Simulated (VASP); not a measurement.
A run of VASP 6.6.1:

File POSCAR:

```
C
1.0
    0.0000000000      1.7789244163      1.7789244163
    1.7789244163      0.0000000000      1.7789244163
    1.7789244163      1.7789244163      0.0000000000
C
2
Direct
    0.0000000000      0.0000000000      0.0000000000
    0.2500000000      0.2500000000      0.2500000000
```

Contents of INCAR.step1:

```
SYSTEM = C
PREC     = Accurate       ! precision mode
ENCUT    = 660            ! plane-wave cutoff, eV
ISMEAR   = 0              ! smearing method
SIGMA    = 0.02           ! smearing width, eV
LREAL    = .FALSE.        ! projectors in reciprocal space
LASPH    = .TRUE.         ! aspherical terms in the spheres
NELM     = 120            ! most SCF steps
NBANDS   = 11             ! bands
GGA      = PE             ! functional
ALGO     = Normal         ! electronic algorithm
EDIFF    = 1E-5           ! SCF threshold, eV
LWAVE    = .TRUE.         ! write WAVECAR
LCHARG   = .FALSE.        ! write CHGCAR
GGA_COMPAT= .FALSE.
```

The input INCAR.step2:

```
SYSTEM = C
PREC     = Accurate       ! precision mode
ENCUT    = 660            ! plane-wave cutoff, eV
EDIFF    = 1E-6           ! SCF threshold, eV
ISMEAR   = 0              ! smearing method
SIGMA    = 0.02           ! smearing width, eV
LREAL    = .FALSE.        ! projectors in reciprocal space
LASPH    = .TRUE.         ! aspherical terms in the spheres
NELM     = 120            ! most SCF steps
ALGO     = Normal         ! electronic algorithm
ISIF     = 2              ! what is computed and relaxed
LWAVE    = .FALSE.        ! write WAVECAR
LCHARG   = .FALSE.        ! write CHGCAR
METAGGA  = R2SCAN         ! meta-GGA
LMIXTAU  = .TRUE.       
LUSE_VDW = .TRUE.       
IVDW_NL  = 2            
BPARAM   = 11.95        
CPARAM   = 0.0093       
NBANDS   = 11             ! bands
ISTART   = 1            
GGA_COMPAT= .FALSE.
```

File KPOINTS:

```
regular mesh
0
G
  12 12 12
  0 0 0
```

Potentials or basis: VASP PAW PBE potentials, release 64 (C).

The run is started by

```console
$ cat potpaw_PBE.64/C/POTCAR > POTCAR
$ cp INCAR.step1 INCAR
$ mpirun -np 1 vasp_std > vasp.out
$ cp INCAR.step2 INCAR
$ mpirun -np 1 vasp_std > vasp.out
```

Hardware: 1 thread of Intel Xeon 8481C (shared host).

**Question.** How long does it take, and how much memory?

**Answer.** It took 59 s on 1 thread of Intel Xeon 8481C, with other jobs on the host, peak memory 0.21 GiB. Counts: k points 72.
